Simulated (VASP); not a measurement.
# VN (rocksalt type) (Fm-3m) in VASP: a series of runs

Runs on VN (rocksalt type). Level: PBEsol. Tasks: single point.

Everything below comes from runs of VASP 6.6.1. Logs are shortened: lines on timing, memory, paths and dates and some standing lists are left out, and cuts for length are marked.

**1. The cell of the first run**

Symmetry: Fm-3m, No. 225, cubic system. Conventional cell: a = 3.991 Å, b = 3.991 Å, c = 3.991 Å, α = 90.00°, β = 90.00°, γ = 90.00°. V (site symmetry m-3m) has 6 N at 2.00 Å within 2.6 Å. Within 2.6 Å of N (site symmetry m-3m) lie 6 V at 2.00 Å.

**2. Single point, PBEsol (volume scaled by 0.94)**

Contents of INCAR:

```
SYSTEM = VN
ALGO = Normal
EDIFF = 1E-6
ENCUT = 600
GGA = PS
GGA_COMPAT = .FALSE.
ISIF = 2
ISMEAR = -1
LASPH = .TRUE.
LCHARG = .FALSE.
LREAL = .FALSE.
LWAVE = .FALSE.
NBANDS = 16
NELM = 120
PREC = Accurate
SIGMA = 0.1
```

Contents of KPOINTS:

```
k-points
0
G
  17 17 17
  0 0 0
```

Contents of POSCAR:

```
VN
1.0
    0.0000000000      1.9956197710      1.9956197710
    1.9956197710      0.0000000000      1.9956197710
    1.9956197710      1.9956197710      0.0000000000
V N
1 1
Direct
    0.0000000000      0.0000000000      0.0000000000
    0.5000000000      0.5000000000      0.5000000000
```

Potentials or basis: VASP PAW PBE potentials, release 64 (V_sv, N).

On the command line:

```bash
$ cat potpaw_PBE.64/V_sv/POTCAR potpaw_PBE.64/N/POTCAR > POTCAR
$ mpirun -np 1 vasp_std > vasp.out
```

OUTCAR:

```text
SYSTEM = VN
   EDIFF = 1E-6
   ENCUT = 600
   GGA = PS
   ISIF = 2
   ISMEAR = -1
   LASPH = .TRUE.
   LREAL = .FALSE.
   NELM = 120
   PREC = Accurate

 ion  position               nearest neighbor table
   1  0.000  0.000  0.000-   2 2.00   2 2.00   2 2.00   2 2.00   2 2.00   2 2.00
   2  0.500  0.500  0.500-   1 2.00   1 2.00   1 2.00   1 2.00   1 2.00   1 2.00

  LATTYP: Found a face centered cubic cell.
 ALAT       =     3.9912395420

  Lattice vectors:

 A1 = (   0.0000000000,   1.9956197710,   1.9956197710)
 A2 = (   1.9956197710,   0.0000000000,   1.9956197710)
 A3 = (   1.9956197710,   1.9956197710,   0.0000000000)

Analysis of symmetry for initial positions (statically):
=====================================================================
 Subroutine PRICEL returns:
 Original cell was already a primitive cell.

 Routine SETGRP: Setting up the symmetry group for a
 face centered cubic supercell.

 Subroutine GETGRP returns: Found 48 space group operations
 (whereof 48 operations were pure point group operations)
 out of a pool of 48 trial point group operations.

The static configuration has the point symmetry O_h .

Analysis of symmetry for dynamics (positions and initial velocities):
=====================================================================
 Subroutine PRICEL returns:
 Original cell was already a primitive cell.

 Routine SETGRP: Setting up the symmetry group for a
 face centered cubic supercell.

 Subroutine GETGRP returns: Found 48 space group operations
 (whereof 48 operations were pure point group operations)
 out of a pool of 48 trial point group operations.

The dynamic configuration has the point symmetry O_h .

 Subroutine INISYM returns: Found 48 space group operations
 (whereof 48 operations are pure point group operations),
 and found     1 'primitive' translations

----------------------------------------------------------------------------------------

                                     Primitive cell

  volume of cell :      15.8951

  direct lattice vectors                    reciprocal lattice vectors
     0.000000000  1.995619771  1.995619771    -0.250548730  0.250548730  0.250548730
     1.995619771  0.000000000  1.995619771     0.250548730 -0.250548730  0.250548730
     1.995619771  1.995619771  0.000000000     0.250548730  0.250548730 -0.250548730

  length of vectors
     2.822232545  2.822232545  2.822232545     0.433963131  0.433963131  0.433963131

  position of ions in fractional coordinates (direct lattice)
     0.000000000  0.000000000  0.000000000
     0.500000000  0.500000000  0.500000000

  ion indices of the primitive-cell ions
   primitive index   ion index
                 1           1
                 2           2

----------------------------------------------------------------------------------------

 KPOINTS: k-points

Automatic generation of k-mesh.
 Grid dimensions read from file:
 generate k-points for:   17   17   17

 Generating k-lattice:

  Cartesian coordinates                     Fractional coordinates (reciprocal lattice)
    -0.014738161  0.014738161  0.014738161     0.058823529  0.000000000  0.000000000
     0.014738161 -0.014738161  0.014738161     0.000000000  0.058823529  0.000000000
     0.014738161  0.014738161 -0.014738161     0.000000000  0.000000000  0.058823529

  Length of vectors
     0.025527243  0.025527243  0.025527243

  Shift w.r.t. Gamma in fractional coordinates (k-lattice)
     0.000000000  0.000000000  0.000000000

 Subroutine IBZKPT returns following result:
 ===========================================

 Found    165 irreducible k-points:

 Following reciprocal coordinates:
            Coordinates               Weight
  0.000000  0.000000  0.000000      1.000000
  0.058824  0.000000  0.000000      8.000000
  0.117647  0.000000  0.000000      8.000000
  0.176471  0.000000  0.000000      8.000000
  0.235294  0.000000  0.000000      8.000000
  0.294118  0.000000  0.000000      8.000000
[... 16 lines left out ...]
 -0.176471  0.058824  0.000000     24.000000
 -0.117647  0.058824  0.000000     24.000000
 [... further k-points ...]
   k-points           NKPTS =    165   k-points in BZ     NKDIM =    165   number of bands    NBANDS=     16
   number of dos      NEDOS =    301   number of ions     NIONS =      2
   total plane-waves  NPLWV =  13824
   dimension x,y,z NGX =    24 NGY =   24 NGZ =   24
   dimension x,y,z NGXF=    48 NGYF=   48 NGZF=   48
   ions per type =               1   1
   NGX,Y,Z   is equivalent  to a cutoff of  14.14, 14.14, 14.14 a.u.
   NGXF,Y,Z  is equivalent  to a cutoff of  28.27, 28.27, 28.27 a.u.
 SYSTEM =  VN
   PREC   = accura    normal or accurate (medium, high low for compatibility)
   ISTART =      0    job   : 0-new  1-cont  2-samecut
   ICHARG =      2    charge: 1-file 2-atom 10-const
   ISPIN  =      1    spin polarized calculation?
   LNONCOLLINEAR =      F non collinear calculations
   LSORBIT =      F    spin-orbit coupling
   LASPH  =      T    aspherical Exc in radial PAW
   ENCUT  =  600.0 eV  44.10 Ry    6.64 a.u.   5.64  5.64  5.64*2*pi/ulx,y,z
   NELM   =    120;   NELMIN=  2; NELMDL= -5     # of ELM steps
   EDIFF  = 0.1E-05   stopping-criterion for ELM
   LREAL  =      F    real-space projection
   EDIFFG = 0.1E-04   stopping-criterion for IOM
   NSW    =      0    number of steps for IOM
   IBRION =     -1    ionic relax: 0-MD 1-quasi-New 2-CG
   NFREE  =      0    steps in history (QN), initial steepest desc. (CG)
   ISIF   =      2    stress and relaxation
   ISYM   =      2    0-nonsym 1-usesym 2-fastsym
   POTIM  = 0.5000    time-step for ionic-motion
   TEBEG  =    0.0;   TEEND  =   0.0 temperature during run
   PSTRESS=    0.0 pullay stress
   NELECT =      18.0000    total number of electrons
   NUPDOWN=      -1.0000    fix difference up-down
   EMIN   =  10.00;   EMAX   =-10.00  energy-range for DOS
   EFERMI =   0.00;   METHOD = LEGACY
   ISMEAR =    -1;   SIGMA  =   0.10  broadening in eV -4-tet -1-fermi 0-gaus
   EFERMI_NEDOS =   21; number of points for ismear=-14 and -15
   IALGO  =     38    algorithm
   IMIX   =      4    mixing-type and parameters
     AMIX     =   0.40;   BMIX     =  1.00
     AMIX_MAG =   1.60;   BMIX_MAG =  1.00
  volume/ion in A,a.u.               =       7.95        53.63
  Fermi-wavevector in a.u.,A,eV,Ry     =   1.706388  3.224606 39.616915  2.911761
  Thomas-Fermi vector in A             =   2.785434
   LORBIT       =      0    0 simple, 1 ext, 2 COOP (PROOUT), +10 PAW based schemes
   GGA     = PS    functional components
   LHFCALC =     F    Hartree Fock is set to
   AEXX    =    0.0000 exact exchange contribution
   IVDW    =     0    specifies the selected vdW correction
   LEPSILON=     F    determine dielectric tensor
   LRPA    =     F    only Hartree local field effects (RPA)
 non-spin polarized calculation
  energy-cutoff  :      600.00
  volume of cell :       15.90
 maximum number of plane-waves:       544
   NGX = 11   NGY = 11   NGZ = 11

 number of electron      17.9999994 magnetization

 Free energy of the ion-electron system (eV)
  ---------------------------------------------------
  ext. energy  EPLUGINS =         0.00000000
  ---------------------------------------------------
  free energy    TOTEN  =       -20.51033331 eV

  energy without entropy =      -20.46170823  energy(sigma->0) =      -20.48602077

 E-fermi :  13.3502     XC(G=0): -14.3777

 val. band max:       13.3484917140   @ k =   0.1765   0.1176   0.0000
 cond. band min:      13.3502082068   @ k =  -0.1176   0.1765   0.0588
 fundamental gap:      0.0017164929
 Fermi energy:        13.3501776844

 k-point     1 :       0.0000    0.0000    0.0000
  band No.  band energies     occupation
      1     -51.8275      2.00000
      2     -25.5063      2.00000
      3     -25.5063      2.00000
      4     -25.5063      2.00000
      5      -5.3366      2.00000
      6      10.9339      2.00000
[... 8 lines left out ...]
     15      27.4561      0.00000
     16      34.4312      0.00000

 k-point     2 :       0.0588    0.0000    0.0000
  band No.  band energies     occupation
      1     -51.8236      2.00000
      2     -25.5318      2.00000
      3     -25.5085      2.00000
      4     -25.5085      2.00000
      5      -5.2533      2.00000
      6      10.3067      2.00000
[... 8 lines left out ...]
     15      27.4910      0.00000
     16      34.3401      0.00000

 k-point     3 :       0.1176    0.0000    0.0000
  band No.  band energies     occupation
      1     -51.8124      2.00000
      2     -25.6042      2.00000
      3     -25.5147      2.00000
      4     -25.5147      2.00000
      5      -5.0096      2.00000
      6       9.2881      2.00000
[... 8 lines left out ...]
     15      27.5041      0.00000
     16      34.0157      0.00000

 k-point     4 :       0.1765    0.0000    0.0000
  band No.  band energies     occupation
      1     -51.7955      2.00000
      2     -25.7127      2.00000
      3     -25.5241      2.00000
      4     -25.5241      2.00000
      5      -4.6238      2.00000
      6       8.1556      2.00000
[... 8 lines left out ...]
     15      27.3532      0.00000
     16      33.3593      0.00000

 k-point     5 :       0.2353    0.0000    0.0000
  band No.  band energies     occupation
      1     -51.7749      2.00000
      2     -25.8413      2.00000
      3     -25.5354      2.00000
      4     -25.5354      2.00000
      5      -4.1253      2.00000
      6       7.0009      2.00000
[... 8 lines left out ...]
     15      27.1572      0.00000
     16      32.3796      0.00000

 k-point     6 :       0.2941    0.0000    0.0000
  band No.  band energies     occupation
      1     -51.7535      2.00000
      2     -25.9721      2.00000
      3     -25.5471      2.00000
      4     -25.5471      2.00000
      5      -3.5553      2.00000
      6       5.8965      2.00000
[... 8 lines left out ...]
     15      27.2722      0.00000
     16      31.2521      0.00000

 k-point     7 :       0.3529    0.0000    0.0000
  band No.  band energies     occupation
      1     -51.7343      2.00000
      2     -26.0876      2.00000
      3     -25.5575      2.00000
      4     -25.5575      2.00000
      5      -2.9719      2.00000
      6       4.9129      2.00000
[... 8 lines left out ...]
     15      27.7666      0.00000
     16      30.1856      0.00000

 k-point     8 :       0.4118    0.0000    0.0000
  band No.  band energies     occupation
      1     -51.7197      2.00000
      2     -26.1735      2.00000
      3     -25.5654      2.00000
      4     -25.5654      2.00000
      5      -2.4617      2.00000
      6       4.1383      2.00000
[... 8 lines left out ...]
     15      28.3545      0.00000
     16      29.3532      0.00000

 k-point     9 :       0.4706    0.0000    0.0000
  band No.  band energies     occupation
      1     -51.7120      2.00000
      2     -26.2192      2.00000
      3     -25.5696      2.00000
      4     -25.5696      2.00000
      5      -2.1485      2.00000
      6       3.6938      2.00000
[... 8 lines left out ...]
     15      28.7372      0.00000
     16      28.8934      0.00000
[... 172 lines left out ...]
 k-point    19 :      -0.4118    0.0588    0.0000
  band No.  band energies     occupation
      1     -51.7146      2.00000
      2     -26.1851      2.00000
      3     -25.5891      2.00000
      4     -25.5659      2.00000
      5      -2.3491      2.00000
      6       4.0138      2.00000
[... 8 lines left out ...]
     15      28.2877      0.00000
     16      29.1050      0.00000

 k-point    20 :      -0.3529    0.0588    0.0000
  band No.  band energies     occupation
      1     -51.7269      2.00000
      2     -26.1137      2.00000
      3     -25.5859      2.00000
      4     -25.5551      2.00000
      5      -2.7862      2.00000
      6       4.6525      2.00000
[... 8 lines left out ...]
     15      27.8316      0.00000
     16      29.6325      0.00000

 k-point    21 :      -0.2941    0.0588    0.0000
  band No.  band energies     occupation
      1     -51.7445      2.00000
      2     -26.0097      2.00000
      3     -25.5780      2.00000
      4     -25.5425      2.00000
      5      -3.3347      2.00000
      6       5.5259      2.00000
[... 8 lines left out ...]
     15      27.3257      0.00000
     16      30.4426      0.00000

 k-point    22 :      -0.2353    0.0588    0.0000
  band No.  band energies     occupation
      1     -51.7652      2.00000
      2     -25.8861      2.00000
      3     -25.5664      2.00000
      4     -25.5298      2.00000
      5      -3.8987      2.00000
      6       6.5353      2.00000
[... 8 lines left out ...]
     15      27.1130      0.00000
     16      31.3700      0.00000

 k-point    23 :      -0.1765    0.0588    0.0000
  band No.  band energies     occupation
      1     -51.7860      2.00000
      2     -25.7593      2.00000
      3     -25.5524      2.00000
      4     -25.5188      2.00000
      5      -4.4127      2.00000
      6       7.6033      2.00000
[... 8 lines left out ...]
     15      27.2717      0.00000
     16      32.2777      0.00000

 k-point    24 :      -0.1176    0.0588    0.0000
  band No.  band energies     occupation
      1     -51.8042      2.00000
      2     -25.6471      2.00000
      3     -25.5376      2.00000
      4     -25.5109      2.00000
      5      -4.8301      2.00000
      6       8.6598      2.00000
[... 8 lines left out ...]
     15      27.4825      0.00000
     16      33.0851      0.00000

 [... further k-points ...]

------------------------ aborting loop because EDIFF is reached ----------------------------------------

  FORCE on cell =-STRESS in cart. coord.  units (eV):
  Direction    XX          YY          ZZ          XY          YZ          ZX
  --------------------------------------------------------------------------------------
  -------------------------------------------------------------------------------------
  Total        2.4713375      2.4713375      2.4713375      0.0000000      0.0000000      0.0000000
  in kB      249.1031723    249.1031723    249.1031723      0.0000000      0.0000000      0.0000000
  external PRESSURE =     249.1031723 kB  Pullay stress =       0.0000000 kB

 VOLUME and BASIS-vectors are now :
 -----------------------------------------------------------------------------
  energy-cutoff  :      600.00
  volume of cell :       15.90
      direct lattice vectors                 reciprocal lattice vectors
     0.000000000  1.995619771  1.995619771    -0.250548730  0.250548730  0.250548730
     1.995619771  0.000000000  1.995619771     0.250548730 -0.250548730  0.250548730
     1.995619771  1.995619771  0.000000000     0.250548730  0.250548730 -0.250548730

 POSITION                                       TOTAL-FORCE (eV/Angst)
 -----------------------------------------------------------------------------------
      0.00000      0.00000      0.00000         0.000000      0.000000      0.000000
      1.99562      1.99562      1.99562         0.000000      0.000000      0.000000
 -----------------------------------------------------------------------------------
    total drift:                                0.000000     -0.000000     -0.000000

  FREE ENERGIE OF THE ION-ELECTRON SYSTEM (eV)
  ---------------------------------------------------
  free  energy   TOTEN  =       -20.5103333104 eV

  energy  without entropy=      -20.4617082293  energy(sigma->0) =      -20.48602077
```

Run time: 17 s. Hardware: 1 thread of Intel Xeon 6975P-C (Granite Rapids), shared host; peak memory 0.17 GiB.

Results:

```
Free energy            : -20.5103 eV
Pressure               : 24.9 GPa
Band gap on the k mesh : zero (band 9 reaches 14.05 eV, above the bottom of band 10 at 11.56 eV)
```

Levels at points of the mesh, in eV from the Fermi level:
| k point | band 7 | band 8 | band 9 | band 10 | band 11 | band 12 |
| --- | --- | --- | --- | --- | --- | --- |
| (0.00, 0.00, 0.00) | -2.42 | -2.42 | -1.79 | -1.79 | -1.79 | -0.56 |

Caveat: the cell differs from its parent crystal (volume scaled by 0.94); the PAW data sets were made with another functional, which shifts forces and pressure a little; the run has no spin polarisation.

**3. Single point, PBEsol**

This run uses another cell than the first one, of 8.45 Å³/atom, 1.064 times its volume.

Contents of INCAR:

```
PREC     = Accurate       # precision mode
ENCUT    = 600            # plane-wave cutoff, eV
EDIFF    = 1E-6           # SCF threshold, eV
ISMEAR   = -1             # smearing method
SIGMA    = 0.1            # smearing width, eV
LREAL    = F              # projectors in reciprocal space
LASPH    = T              # aspherical terms in the spheres
NELM     = 120            # most SCF steps
ALGO     = Normal         # electronic algorithm
ISIF     = 2              # what is computed and relaxed
LWAVE    = F              # write WAVECAR
LCHARG   = T              # write CHGCAR
GGA      = PS             # functional
LELF     = T              # ELF
LVHAR    = T            
NBANDS   = 16             # bands
GGA_COMPAT= F
```

Contents of KPOINTS:

```
regular mesh
0
Gamma
  17 17 17
```

Contents of POSCAR:

```
VN
1.0
    0.0000000000      2.0372070951      2.0372070951
    2.0372070951      0.0000000000      2.0372070951
    2.0372070951      2.0372070951      0.0000000000
V N
1 1
Direct
    0.0000000000      0.0000000000      0.0000000000
    0.5000000000      0.5000000000      0.5000000000
```

Potentials or basis: VASP PAW PBE potentials, release 64 (V_sv, N).

On the command line:

```bash
$ cat potpaw_PBE.64/V_sv/POTCAR potpaw_PBE.64/N/POTCAR > POTCAR
$ mpirun -np 1 vasp_std > vasp.out
```

It took 17 s on 1 thread of Intel Xeon 6975P-C (Granite Rapids), shared host; peak memory 0.18 GiB.

It converged, with:

- Free energy: -20.5894 eV
- Pressure: 0.5 GPa
- Band gap on the k mesh: zero (band 9 reaches 12.99 eV, above the bottom of band 10 at 10.74 eV)

Levels at points of the mesh, in eV from the Fermi level:
| k point | band 5 | band 6 | band 7 | band 8 | band 9 | band 10 | band 11 | band 12 | band 13 | band 14 |
| --- | --- | --- | --- | --- | --- | --- | --- | --- | --- | --- |
| (0.00, 0.00, 0.00) | -18.19 | -2.28 | -2.28 | -2.28 | -1.62 | -1.62 | -1.62 | -0.51 | -0.51 | 6.36 |

Caveat: the PAW data sets were made with another functional, which shifts forces and pressure a little; the run has no spin polarisation. With open d or f shells a metallic result of PBEsol can be an artefact of self-interaction; +U or a hybrid may open a gap.
